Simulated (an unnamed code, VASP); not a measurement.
## One calculation of InSb, two programs

Contents of INCAR:

```
SYSTEM = InSb
  PREC = Accurate
  ENCUT = 600
  EDIFF = 1E-6
  ISMEAR = 0
  SIGMA = 0.1
  LREAL = .False.
  LASPH = .True.
  NELM = 80
  ALGO = Normal
  ISIF = 3
  LWAVE = .False.
  LCHARG = .False.
  GGA = PE
  IBRION = 2
  NSW = 90
  EDIFFG = -0.04
```

Contents of KPOINTS:

```
Automatic mesh
0
Gamma
  6 4 6
  0 0 0
```

Contents of POSCAR:

```
InSb
1.0
    2.9189999100      0.0000000000      0.0000000000
    0.0000000000      5.6180000300      0.0000000000
    0.0000000000      0.0000000000      3.0659999800
In Sb
1 1
Direct
    0.0000000000      0.0000000000      0.0000000000
    0.0000000000      0.5000000000      0.7500000000
```

Input for the unnamed code:

```yaml
crystal:
  lattice:
    - [2.91899991, 0.0, 0.0]
    - [0.0, 5.61800003, 0.0]
    - [0.0, 0.0, 3.06599998]
  atoms:
    - { symbol: In, position: [0.0, 0.0, 0.0] }
    - { symbol: Sb, position: [0.0, 0.5, 0.75] }
basis:
  ecutwfc: 420
kpoints:
  mp_grid: { grid: [6, 4, 6] }
hamiltonian:
  xc: pbe
scf:
  occupations: { method: gaussian, width: 0.1 }
  lower_state_search: "off"
output:
  forces: true
  stress: true
  eigenvalues: true
relax:
  adjacent_minimum: "off"
  f_tol: 0.04
  max_steps: 70
  cell: { stress_tol: 0.4 }
```

Alike in both runs: task relaxation of cell and atoms; functional PBE; k mesh 6 × 4 × 6; occupations gaussian, width 0.1 eV; no spin polarisation.

```csv
,VASP,unnamed code
version,VASP 6.6.1,unnamed code
potentials or method,"VASP PAW PBE potentials, release 64 (In_d, Sb), cutoff 600 eV","scalar-relativistic, plane waves, PAW"
valence electrons in the cell,18,28
```

The unnamed code gave:

| Item | Value |
| --- | --- |
| gap on the k mesh at the Fermi level, each at its own relaxed structure (eV) | none |
| relaxed volume (Å³/atom) | 30.11 |
| relaxed cell length with the largest relative difference (Å) | 6.282 |

Task: Estimate VASP's values.

Result: gap on the k mesh at the Fermi level, each at its own relaxed structure (eV): none; relaxed volume (Å³/atom): 29.59; relaxed cell length with the largest relative difference (Å): 6.190.

A gap of «none» marks a metal or a gap that the smearing closes. VASP's potentials hold 18 valence electrons a cell and the unnamed code's 28, so a difference there can come from the potentials and not from the codes.

Neither program's run includes spin-orbit coupling. Noted on VASP's run: the volume moved by over 15 %.

Run times:

|  | unnamed code | VASP |
| --- | --- | --- |
| wall time | 21 s | not given |
| run on | 1 thread | 1 core |
| processor | Intel Xeon 6975P-C (Granite Rapids) | AMD EPYC 9R45 |
| launch command | `dft run input.yaml --threads 1 --pin off --max-ram 2560MiB --backend cpu --events-out ev --progress --plain --runs-dir out` | `mpirun -np 1 vasp_std > vasp.out` |

Each run was timed once on a host shared with other jobs, which can slow it. The unnamed code's time covers its whole relaxation, of 9 steps. The unnamed code was a development build.
